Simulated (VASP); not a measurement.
Write the native input for VASP 6.6.1 that does the following.

```yaml
Task: single point
Functional: PBE
Potentials_or_basis: VASP PAW PBE potentials, release 64 (Co, Si)
Cutoff: 520 eV
k_mesh: 12 × 12 × 12
Occupations: gaussian, width 0.15 eV
Spin: no spin polarisation
Dipole_correction: no
Further_INCAR_settings: ALGO = Normal; EDIFF = 1e-06; NBANDS = 16
```

The structure of CoSi2 lies in POSCAR:

```
CoSi2
1.0
    0.0000000000      2.6801763726      2.6801763726
    2.6801763726      0.0000000000      2.6801763726
    2.6801763726      2.6801763726      0.0000000000
Co Si
1 2
Direct
   -0.0156115344      0.0156115344     -0.0156115344
    0.2969745205      0.2030254795      0.2357845176
    0.7357845176      0.7642154824      0.7969745205
```

This cell differs from its parent crystal: atoms displaced along a vibrational mode.

These files were run (other wordings do the same):

INCAR

```
SYSTEM = CoSi2
PREC     = Accurate       ! precision mode
ENCUT    = 520            ! plane-wave cutoff, eV
EDIFF    = 1E-6           ! SCF threshold, eV
ISMEAR   = 0              ! smearing method
SIGMA    = 0.15           ! smearing width, eV
LREAL    = .False.        ! projectors in reciprocal space
LASPH    = .True.         ! aspherical terms in the spheres
NELM     = 80             ! most SCF steps
ALGO     = Normal         ! electronic algorithm
ISIF     = 2              ! what is computed and relaxed
LWAVE    = .False.        ! write WAVECAR
LCHARG   = .False.        ! write CHGCAR
GGA      = PE             ! functional
NBANDS   = 16             ! bands
```

KPOINTS

```
regular mesh
0
Gamma
  12 12 12
  0 0 0
```

Potentials or basis: VASP PAW PBE potentials, release 64 (Co, Si).

Launch:

```bash
$ cat potpaw_PBE.64/Co/POTCAR potpaw_PBE.64/Si/POTCAR > POTCAR
$ mpirun -np 1 vasp_std > vasp.out
```

It gave:

| Property | Result |
| --- | --- |
| Pressure | 6.7 GPa |
| Largest force | 2.615 eV/Å |
| Band gap on the k mesh | zero (an odd number of electrons rules out a gap without spin polarisation) |

Caveat: the cell differs from its parent crystal (atoms displaced along a vibrational mode); the cell stands under pressure; the run has no spin polarisation; forces of over 1 eV/Å act on the atoms, so gaps and moduli don't describe the material at rest.

It took 3.6 min on 1 thread of Intel(R) Xeon(R) Platinum 8259CL CPU @ 2.50GHz (Skylake/Cascade Lake), on a shared host, peak memory 0.39 GiB.
